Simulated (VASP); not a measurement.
Set up this calculation in VASP 6.6.1, as the native input.

- Task: relaxation of cell and atoms
- Functional: PBE
- Potentials or basis: VASP PAW PBE potentials, release 64 (Tl_d, Se)
- Cutoff: 600 eV
- k mesh: 12 × 12 × 12
- Occupations: gaussian, width 0.1 eV
- Spin: no spin polarisation
- Dipole correction: no
- Further INCAR settings: ALGO = Normal; EDIFF = 1e-06; IBRION = 2; EDIFFG = -0.01; NSW = 100; ISIF = 3

The structure of TlSe2 lies in POSCAR:

```
TlSe2
1.0
    2.0219648741      1.1673819644      5.5673440324
   -2.0219648741      1.1673819644      5.5673440324
    0.0000000000     -2.3347639287      5.5673440324
Tl Se
1 2
Direct
    0.9984453478      0.9984453478      0.9984453478
    0.2273708520      0.2273708520      0.2273708520
    0.4408838001      0.4408838001      0.4408838001
```

These files were run (other wordings do the same):

INCAR

```
SYSTEM = TlSe2
PREC = Accurate
ENCUT = 600
EDIFF = 1E-6
ISMEAR = 0
SIGMA = 0.1
LREAL = .FALSE.
LASPH = .TRUE.
NELM = 60
ALGO = Normal
ISIF = 3
LWAVE = .FALSE.
LCHARG = .FALSE.
GGA = PE
IBRION = 2
NSW = 100
EDIFFG = -0.01
```

KPOINTS

```
regular mesh
0
G
  12 12 12
  0 0 0
```

Potentials or basis: VASP PAW PBE potentials, release 64 (Tl_d, Se).

The run is started by

```console
$ cat potpaw_PBE.64/Tl_d/POTCAR potpaw_PBE.64/Se/POTCAR > POTCAR
$ mpirun -np 1 vasp_std > vasp.out
```

It gave:

- Relaxed volume: 26.31 Å³/atom
- Relaxed cell: a = 6.024 Å, b = 6.024 Å, c = 6.024 Å, α = 39.30°, β = 39.30°, γ = 39.30°
- Space group after relaxing (to 0.1 Å): R3m (No. 160)
- Energy gained by relaxing: 0.1 meV/atom
- Ionic steps: 4
- Pressure after relaxing: 0.0 GPa
- Largest force after relaxing: 0.008 eV/Å
- Band gap on the k mesh: zero (an odd number of electrons rules out a gap without spin polarisation)

Caveat: spin-orbit coupling is left out, which moves the levels of the heavy elements; an odd number of electrons without spin polarisation forces a metal; a magnetic or distorted state may lie lower.

Run time: 17 min on 1 thread of Intel Xeon 8259CL, with other jobs on the host, peak memory 0.56 GiB.
